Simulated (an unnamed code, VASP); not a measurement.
**Co2HgSe2 in VASP and in the unnamed code**

The input INCAR:

```
ALGO = Normal
EDIFF = 1E-6
EDIFFG = -0.01
ENCUT = 600
GGA = PE
IBRION = 2
ISIF = 3
ISMEAR = -1
LASPH = True
LCHARG = False
LREAL = False
LWAVE = False
NELM = 80
NSW = 60
PREC = Accurate
SIGMA = 0.0167
```

File KPOINTS:

```
k-points
0
Gamma
  5 5 5
```

File POSCAR:

```
Co2HgSe2
1.0
    0.0000000000      3.7440530000      0.0000000000
    3.7440530000      0.0000000000      0.0000000000
    1.8720260000      1.8720260000     -6.5668480000
Hg Se Co
1 2 2
Direct
    0.0000000000      0.0000000000      0.0000000000
    0.3537000000      0.3537000000      0.2926000000
    0.6463000000      0.6463000000      0.7074000000
    0.7500000000      0.2500000000      0.5000000000
    0.2500000000      0.7500000000      0.5000000000
```

Input for the unnamed code:

```yaml
crystal:
  lattice:
    - [0.0, 3.744053, 0.0]
    - [3.744053, 0.0, 0.0]
    - [1.872026, 1.872026, -6.566848]
  atoms:
    - { symbol: Hg, position: [0.0, 0.0, 0.0] }
    - { symbol: Se, position: [0.3537, 0.3537, 0.2926] }
    - { symbol: Se, position: [0.6463, 0.6463, 0.7074] }
    - { symbol: Co, position: [0.75, 0.25, 0.5] }
    - { symbol: Co, position: [0.25, 0.75, 0.5] }
  symmetry: { tolerance: 0.0003 }
kpoints:
  mp_grid: { grid: [5, 5, 5], shift: [0, 0, 0] }
magnetization:
  spin_polarized: false
scf:
  occupations: { method: fermi_dirac, width: 0.0167 }
hamiltonian:
  pseudopotentials: { kind: paw }
  xc: pbe
basis:
  ecutwfc: 420
output:
  forces: true
  stress: true
  eigenvalues: true
relax:
  max_steps: 40
  cell: {}
```

Alike in both runs: task relaxation of cell and atoms; functional PBE; k mesh 5 × 5 × 5; occupations fermi-dirac, width 0.0167 eV; no spin polarisation.

|  | VASP | unnamed code |
| --- | --- | --- |
| version | VASP 6.6.1 | unnamed code |
| potentials or method | VASP PAW PBE potentials, release 64 (Hg, Se, Co), cutoff 600 eV | PAW plane waves |
| valence electrons in the cell | 42 | 86 |

The unnamed code gave:

- gap on the k mesh at the Fermi level, each at its own relaxed structure (eV): none
- relaxed volume (Å³/atom): 23.30
- relaxed length of the cell vector where the two differ most in proportion (Å): 9.178

Problem. Estimate VASP's values.

Solution. gap on the k mesh at the Fermi level, each at its own relaxed structure (eV): none; relaxed volume (Å³/atom): 22.87; relaxed length of the cell vector where the two differ most in proportion (Å): 9.020.

A gap of «none» marks a metal or a gap that the smearing closes. VASP's potentials hold 42 valence electrons a cell and the unnamed code's 86, so a difference there can come from the potentials and not from the codes.

Neither program's run includes spin-orbit coupling. Noted on VASP's run: the volume moved by over 15 %.

Run times:

- unnamed code: 117 s of wall time on 1 thread of an Arm Neoverse V2, started by `dft run input.yaml --threads 1 --pin off --max-ram 2560MiB --backend cpu --events-out ev --progress --plain --runs-dir out`.

Each run was timed once on a shared host, so it is rough. The unnamed code's time covers its whole relaxation, of 21 steps. The unnamed code was a development build.
